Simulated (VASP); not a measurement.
# CdTe (Imm2) in VASP: further runs

CdTe is run at these levels: PBEsol; tasks: relaxation of the atoms.

All numbers are computed with VASP 6.6.1; they aren't measurements. Logs are shortened: lines on timing, memory, paths and dates and some standing lists are left out, and cuts for length are marked.

## 1. The cell of the first run

Symmetry: Imm2, No. 44, orthorhombic system. Conventional cell: a = 4.584 Å, b = 4.635 Å, c = 6.452 Å, α = 90.00°, β = 90.00°, γ = 90.00°. Cd (site symmetry mm2) has 4 Te at 2.81 to 2.82 Å within 3.7 Å. Te (site symmetry mm2) has 4 Cd at 2.81 to 2.82 Å within 3.7 Å.

## 2. Relaxation of the atoms, PBEsol (strained cell)

File INCAR:

```
ALGO     = Normal         # electronic algorithm
EDIFF    = 1E-7           # SCF threshold, eV
EDIFFG   = -0.002         # ionic threshold
ENCUT    = 450            # plane-wave cutoff, eV
GGA      = PS             # functional
GGA_COMPAT= F            
IBRION   = 2              # ionic algorithm
ISIF     = 2              # what is computed and relaxed
ISMEAR   = 0              # smearing method
LASPH    = T              # aspherical terms in the spheres
LCHARG   = F              # write CHGCAR
LREAL    = F              # projectors in reciprocal space
LWAVE    = F              # write WAVECAR
NELM     = 120            # most SCF steps
NELMIN   = 4            
NSW      = 60             # ionic steps
PREC     = Accurate       # precision mode
SIGMA    = 0.02           # smearing width, eV
```

File KPOINTS:

```
k-points
0
Gamma
  6 6 6
```

File POSCAR:

```
CdTe
1.0
    0.0180542330      3.2595057239      3.2261634408
    3.2595057239      0.0180542330      3.2261634408
    3.2775599570      3.2775599570      0.0000000000
Cd Te
1 1
Direct
    0.0011550388      0.0011550388     -0.0011550388
    0.2488449612      0.2488449612      0.2511550388
```

Potentials or basis: VASP PAW PBE potentials, release 64 (Cd, Te).

On the command line:

```
$ cat potpaw_PBE.64/Cd/POTCAR potpaw_PBE.64/Te/POTCAR > POTCAR
$ mpirun -np 1 vasp_std > vasp.out
```

OUTCAR:

```text
EDIFF = 1E-7
   EDIFFG = -0.002
   ENCUT = 450
   GGA = PS
   IBRION = 2
   ISIF = 2
   ISMEAR = 0
   LASPH = T
   LREAL = F
   NELM = 120
   NELMIN = 4
   NSW = 60
   PREC = Accurate

 ion  position               nearest neighbor table
   1  0.001  0.001  0.999-   2 2.81   2 2.81   2 2.82   2 2.82
   2  0.249  0.249  0.251-   1 2.81   1 2.81   1 2.82   1 2.82

  LATTYP: Found a body centered orthorhombic cell.
 ALAT       =     4.5841046602
 B/A-ratio  =     1.0111395979
 C/A-ratio  =     1.4075435357

  Lattice vectors:

 A1 = (   3.2595057240,   0.0180542331,  -3.2261634408)
 A2 = (  -3.2595057239,  -0.0180542330,  -3.2261634408)
 A3 = (   0.0180542330,   3.2595057239,   3.2261634408)

Analysis of symmetry for initial positions (statically):
=====================================================================
 Subroutine PRICEL returns:
 Original cell was already a primitive cell.

 Routine SETGRP: Setting up the symmetry group for a
 body centered orthorhombic supercell.

 Subroutine GETGRP returns: Found  4 space group operations
 (whereof  4 operations were pure point group operations)
 out of a pool of  8 trial point group operations.

The static configuration has the point symmetry C_2v.

Analysis of symmetry for dynamics (positions and initial velocities):
=====================================================================
 Subroutine PRICEL returns:
 Original cell was already a primitive cell.

 Routine SETGRP: Setting up the symmetry group for a
 body centered orthorhombic supercell.

 Subroutine GETGRP returns: Found  4 space group operations
 (whereof  4 operations were pure point group operations)
 out of a pool of  8 trial point group operations.

The dynamic configuration has the point symmetry C_2v.

 Subroutine INISYM returns: Found  4 space group operations
 (whereof  4 operations are pure point group operations),
 and found     1 'primitive' translations

----------------------------------------------------------------------------------------

                                     Primitive cell

  volume of cell :      68.5499

  direct lattice vectors                    reciprocal lattice vectors
     0.018054233  3.259505724  3.226163441    -0.154251884  0.154251884  0.154982849
     3.259505724  0.018054233  3.226163441     0.154251884 -0.154251884  0.154982849
     3.277559957  3.277559957  0.000000000     0.152552511  0.152552511 -0.154982849

  length of vectors
     4.586156786  4.586156786  4.635169743     0.267594789  0.267594789  0.265639267

  position of ions in fractional coordinates (direct lattice)
     0.001155039  0.001155039  0.998844961
     0.248844961  0.248844961  0.251155039

  ion indices of the primitive-cell ions
   primitive index   ion index
                 1           1
                 2           2

----------------------------------------------------------------------------------------

 KPOINTS: k-points

Automatic generation of k-mesh.
 Grid dimensions read from file:
 generate k-points for:    6    6    6

 Generating k-lattice:

  Cartesian coordinates                     Fractional coordinates (reciprocal lattice)
    -0.025708647  0.025708647  0.025830475     0.166666667 -0.000000000  0.000000000
     0.025708647 -0.025708647  0.025830475    -0.000000000  0.166666667  0.000000000
     0.025425418  0.025425418 -0.025830475    -0.000000000 -0.000000000  0.166666667

  Length of vectors
     0.044599131  0.044599131  0.044273211

  Shift w.r.t. Gamma in fractional coordinates (k-lattice)
     0.000000000  0.000000000  0.000000000

 Subroutine IBZKPT returns following result:
 ===========================================

 Found     46 irreducible k-points:

 Following reciprocal coordinates:
            Coordinates               Weight
  0.000000  0.000000  0.000000      1.000000
  0.166667  0.000000  0.000000      4.000000
  0.333333  0.000000  0.000000      4.000000
  0.500000 -0.000000  0.000000      2.000000
  0.166667  0.166667  0.000000      2.000000
  0.333333  0.166667  0.000000      4.000000
[... 16 lines left out ...]
 -0.166667  0.333333  0.166667      4.000000
  0.500000  0.500000  0.166667      4.000000
 [... further k-points ...]
   k-points           NKPTS =     46   k-points in BZ     NKDIM =     46   number of bands    NBANDS=     13
   number of dos      NEDOS =    301   number of ions     NIONS =      2
   total plane-waves  NPLWV =  32768
   dimension x,y,z NGX =    32 NGY =   32 NGZ =   32
   dimension x,y,z NGXF=    64 NGYF=   64 NGZF=   64
   ions per type =               1   1
   NGX,Y,Z   is equivalent  to a cutoff of  11.60, 11.60, 11.48 a.u.
   NGXF,Y,Z  is equivalent  to a cutoff of  23.20, 23.20, 22.95 a.u.
 SYSTEM =  unknown system
   PREC   = accura    normal or accurate (medium, high low for compatibility)
   ISTART =      0    job   : 0-new  1-cont  2-samecut
   ICHARG =      2    charge: 1-file 2-atom 10-const
   ISPIN  =      1    spin polarized calculation?
   LNONCOLLINEAR =      F non collinear calculations
   LSORBIT =      F    spin-orbit coupling
   LASPH  =      T    aspherical Exc in radial PAW
   ENCUT  =  450.0 eV  33.07 Ry    5.75 a.u.   7.93  7.93  8.02*2*pi/ulx,y,z
   NELM   =    120;   NELMIN=  4; NELMDL= -5     # of ELM steps
   EDIFF  = 0.1E-06   stopping-criterion for ELM
   LREAL  =      F    real-space projection
   EDIFFG = -.2E-02   stopping-criterion for IOM
   NSW    =     60    number of steps for IOM
   IBRION =      2    ionic relax: 0-MD 1-quasi-New 2-CG
   NFREE  =      1    steps in history (QN), initial steepest desc. (CG)
   ISIF   =      2    stress and relaxation
   ISYM   =      2    0-nonsym 1-usesym 2-fastsym
   POTIM  = 0.5000    time-step for ionic-motion
   TEBEG  =    0.0;   TEEND  =   0.0 temperature during run
   PSTRESS=    0.0 pullay stress
   NELECT =      18.0000    total number of electrons
   NUPDOWN=      -1.0000    fix difference up-down
   EMIN   =  10.00;   EMAX   =-10.00  energy-range for DOS
   EFERMI =   0.00;   METHOD = LEGACY
   ISMEAR =     0;   SIGMA  =   0.02  broadening in eV -4-tet -1-fermi 0-gaus
   EFERMI_NEDOS =   21; number of points for ismear=-14 and -15
   IALGO  =     38    algorithm
   IMIX   =      4    mixing-type and parameters
     AMIX     =   0.40;   BMIX     =  1.00
     AMIX_MAG =   1.60;   BMIX_MAG =  1.00
  volume/ion in A,a.u.               =      34.27       231.30
  Fermi-wavevector in a.u.,A,eV,Ry     =   1.048327  1.981051 14.952663  1.098990
  Thomas-Fermi vector in A             =   2.183244
   LORBIT       =      0    0 simple, 1 ext, 2 COOP (PROOUT), +10 PAW based schemes
   GGA     = PS    functional components
   LHFCALC =     F    Hartree Fock is set to
   AEXX    =    0.0000 exact exchange contribution
   IVDW    =     0    specifies the selected vdW correction
   LEPSILON=     F    determine dielectric tensor
   LRPA    =     F    only Hartree local field effects (RPA)
 conjugate gradient relaxation of ions
 non-spin polarized calculation
 Gauss-broadening in eV      SIGMA  =   0.02
  energy-cutoff  :      450.00
  volume of cell :       68.55
 maximum number of plane-waves:      1500
   NGX = 15   NGY = 15   NGZ = 17

--------------------------------------- Ionic step        1  -------------------------------------------

 number of electron      18.0000006 magnetization

 Free energy of the ion-electron system (eV)
  ---------------------------------------------------
  ext. energy  EPLUGINS =         0.00000000
  ---------------------------------------------------
  free energy    TOTEN  =        -5.48268453 eV

  energy without entropy =       -5.48268453  energy(sigma->0) =       -5.48268453

------------------------ aborting loop because EDIFF is reached ----------------------------------------

  FORCE on cell =-STRESS in cart. coord.  units (eV):
  Direction    XX          YY          ZZ          XY          YZ          ZX
  --------------------------------------------------------------------------------------
  -------------------------------------------------------------------------------------
  Total       -0.0477413     -0.0477413      0.0263912     -0.0911120     -0.0000000     -0.0000000
  in kB       -1.1158312     -1.1158312      0.6168272     -2.1295095     -0.0000000     -0.0000000
  external PRESSURE =      -0.5382784 kB  Pullay stress =       0.0000000 kB

 VOLUME and BASIS-vectors are now :
 -----------------------------------------------------------------------------
  energy-cutoff  :      450.00
  volume of cell :       68.55
      direct lattice vectors                 reciprocal lattice vectors
     0.018054233  3.259505724  3.226163441    -0.154251884  0.154251884  0.154982849
     3.259505724  0.018054233  3.226163441     0.154251884 -0.154251884  0.154982849
     3.277559957  3.277559957  0.000000000     0.152552511  0.152552511 -0.154982849

 POSITION                                       TOTAL-FORCE (eV/Angst)
 -----------------------------------------------------------------------------------
      3.27756      3.27756      0.00745         0.000000      0.000000     -0.002118
      1.63878      1.63878      1.60563        -0.000000     -0.000000      0.002118
 -----------------------------------------------------------------------------------
    total drift:                               -0.000000     -0.000000     -0.000464

  FREE ENERGIE OF THE ION-ELECTRON SYSTEM (eV)
  ---------------------------------------------------
  free  energy   TOTEN  =        -5.4826845325 eV

  energy  without entropy=       -5.4826845325  energy(sigma->0) =       -5.48268453

--------------------------------------- Ionic step        2  -------------------------------------------

 number of electron      18.0000006 magnetization

 Free energy of the ion-electron system (eV)
  ---------------------------------------------------
  ext. energy  EPLUGINS =         0.00000000
  ---------------------------------------------------
  free energy    TOTEN  =        -5.48268487 eV

  energy without entropy =       -5.48268487  energy(sigma->0) =       -5.48268487

 E-fermi :   2.2693     XC(G=0):  -8.7477

 val. band max:        2.1700873712   @ k =   0.0000   0.0000   0.0000
 cond. band min:       2.7869991838   @ k =   0.0000   0.0000   0.0000
 fundamental gap:      0.6169118126
 Fermi energy:         2.2693199675

 k-point     1 :       0.0000    0.0000    0.0000
  band No.  band energies     occupation
      1      -9.0206      2.00000
      2      -6.0875      2.00000
      3      -6.0850      2.00000
      4      -6.0839      2.00000
      5      -5.8271      2.00000
      6      -5.8255      2.00000
      7       2.1099      2.00000
      8       2.1668      2.00000
      9       2.1701      2.00000
     10       2.7870      0.00000
     11       6.6511      0.00000
     12       6.6981      0.00000
     13       6.7485      0.00000

 k-point     2 :       0.1667    0.0000    0.0000
  band No.  band energies     occupation
      1      -8.9197      2.00000
      2      -6.0687      2.00000
      3      -6.0658      2.00000
      4      -6.0031      2.00000
      5      -5.8283      2.00000
      6      -5.8267      2.00000
      7       0.4027      2.00000
      8       1.8759      2.00000
      9       1.9427      2.00000
     10       3.8975      0.00000
     11       6.8035      0.00000
[... 339 lines left out ...]
 k-point    24 :       0.5000    0.5000    0.1667
  band No.  band energies     occupation
      1      -8.5285      2.00000
      2      -5.9642      2.00000
      3      -5.9476      2.00000
      4      -5.8947      2.00000
      5      -5.8037      2.00000
      6      -5.3919      2.00000
      7      -1.9445      2.00000
      8      -0.0486      2.00000
      9       0.5362      2.00000
     10       4.9229      0.00000
     11       5.6550      0.00000
     12       9.0555      0.00000
     13       9.7677      0.00000

 [... further k-points ...]

------------------------ aborting loop because EDIFF is reached ----------------------------------------

  FORCE on cell =-STRESS in cart. coord.  units (eV):
  Direction    XX          YY          ZZ          XY          YZ          ZX
  --------------------------------------------------------------------------------------
  -------------------------------------------------------------------------------------
  Total       -0.0490078     -0.0490078      0.0251013     -0.0923236     -0.0000000     -0.0000000
  in kB       -1.1454323     -1.1454323      0.5866792     -2.1578270     -0.0000000     -0.0000000
  external PRESSURE =      -0.5680618 kB  Pullay stress =       0.0000000 kB

 VOLUME and BASIS-vectors are now :
 -----------------------------------------------------------------------------
  energy-cutoff  :      450.00
  volume of cell :       68.55
      direct lattice vectors                 reciprocal lattice vectors
     0.018054233  3.259505724  3.226163441    -0.154251884  0.154251884  0.154982849
     3.259505724  0.018054233  3.226163441     0.154251884 -0.154251884  0.154982849
     3.277559957  3.277559957  0.000000000     0.152552511  0.152552511 -0.154982849

 POSITION                                       TOTAL-FORCE (eV/Angst)
 -----------------------------------------------------------------------------------
      3.27756      3.27756      0.00735         0.000000      0.000000     -0.001229
      1.63878      1.63878      1.60573        -0.000000     -0.000000      0.001229
 -----------------------------------------------------------------------------------
    total drift:                               -0.000000     -0.000000     -0.000478

  FREE ENERGIE OF THE ION-ELECTRON SYSTEM (eV)
  ---------------------------------------------------
  free  energy   TOTEN  =        -5.4826848708 eV

  energy  without entropy=       -5.4826848708  energy(sigma->0) =       -5.48268487

 reached required accuracy - stopping structural energy minimisation
```

It took 45 s on 1 thread of Oxide Virtual Turin-like, shared host; peak memory 0.17 GiB.

What came out:

```yaml
Free_energy: -5.4827 eV
Energy_gained_by_relaxing: 0.0 meV/atom
Ionic_steps: 2
Pressure_after_relaxing: -0.1 GPa
Band_gap_on_the_k_mesh: 0.62 eV
```

Final structure:
```
CELL_PARAMETERS angstrom
0.01805 3.25951 3.22616
3.25951 0.01805 3.22616
3.27756 3.27756 0.00000
ATOMIC_POSITIONS crystal
Cd 0.00114 0.00114 0.99886
Te 0.24886 0.24886 0.25114
```

Caveat: the cell differs from its parent crystal (strained cell); semilocal functionals underestimate gaps, and a narrow one can read as zero; the PAW data sets were made with another functional, which shifts forces and pressure a little; spin-orbit coupling is left out, which moves the levels of the heavy elements.

## 3. Relaxation of the atoms, PBEsol (strained cell)

File INCAR:

```
SYSTEM = CdTe
PREC = Accurate
ENCUT = 450
EDIFF = 1E-7
ISMEAR = 0
SIGMA = 0.02
LREAL = .False.
LASPH = .True.
NELM = 120
ALGO = Normal
ISIF = 2
LWAVE = .False.
LCHARG = .False.
GGA = PS
IBRION = 2
NSW = 60
EDIFFG = -0.002
GGA_COMPAT = .False.
NELMIN = 4
```

File KPOINTS:

```
Automatic mesh
0
Gamma
  6 6 6
  0 0 0
```

File POSCAR:

```
CdTe
1.0
    0.0160669898      3.2614929671      3.2224418465
    3.2614929671      0.0160669898      3.2224418465
    3.2775599570      3.2775599570      0.0000000000
Cd Te
1 1
Direct
    0.0010911206      0.0010911206     -0.0010911206
    0.2489088794      0.2489088794      0.2510911206
```

Potentials or basis: VASP PAW PBE potentials, release 64 (Cd, Te).

On the command line:

```
$ cat potpaw_PBE.64/Cd/POTCAR potpaw_PBE.64/Te/POTCAR > POTCAR
$ mpirun -np 1 vasp_std > vasp.out
```

It took 72 s on 1 thread of Oxide Virtual Turin-like, shared host; peak memory 0.17 GiB.

Results (log left out):

* Free energy: -5.4827 eV
* Energy gained by relaxing: 0.0 meV/atom
* Ionic steps: 3
* Pressure after relaxing: -0.1 GPa
* Band gap on the k mesh: 0.61 eV

Stress tensor (GPa, compression positive):
```
-0.13 -0.20  0.00
-0.20 -0.13  0.00
 0.00  0.00  0.08
```

Final structure:
```cif
data_structure
_symmetry_space_group_name_H-M 'P 1'
_symmetry_Int_Tables_number 1
_cell_length_a 4.5849
_cell_length_b 4.5849
_cell_length_c 4.6352
_cell_angle_alpha 59.637
_cell_angle_beta 59.637
_cell_angle_gamma 60.069
_cell_volume 68.55
loop_
_atom_site_label
_atom_site_type_symbol
_atom_site_fract_x
_atom_site_fract_y
_atom_site_fract_z
_atom_site_occupancy
Cd1 Cd 0.00099 0.00099 0.99901 1
Te1 Te 0.24901 0.24901 0.25099 1
```

Levels at points of the mesh, in eV from the valence-band top:
| k point | band 5 | band 6 | band 7 | band 8 | band 9 | band 10 | band 11 | band 12 | band 13 |
| --- | --- | --- | --- | --- | --- | --- | --- | --- | --- |
| (0.00, 0.00, 0.00) | -8.00 | -8.00 | -0.06 | -0.01 | 0.00 | 0.61 | 4.48 | 4.52 | 4.57 |
| (0.50, 0.00, 0.00) | -7.99 | -7.65 | -4.45 | -0.86 | -0.77 | 1.66 | 5.05 | 5.13 | 6.89 |
| (0.50, 0.50, 0.00) | -7.97 | -7.51 | -4.30 | -1.96 | -1.88 | 2.41 | 2.56 | 8.72 | 9.00 |
| (0.00, 0.00, 0.50) | -7.99 | -7.67 | -4.47 | -0.80 | -0.77 | 1.73 | 5.10 | 5.16 | 6.91 |
| (0.50, 0.00, 0.50) | -7.97 | -7.53 | -4.36 | -1.88 | -1.86 | 2.49 | 2.60 | 8.61 | 8.98 |

Caveat: the cell differs from its parent crystal (strained cell); semilocal functionals underestimate gaps, and a narrow one can read as zero; the PAW data sets were made with another functional, which shifts forces and pressure a little; spin-orbit coupling is left out, which moves the levels of the heavy elements.
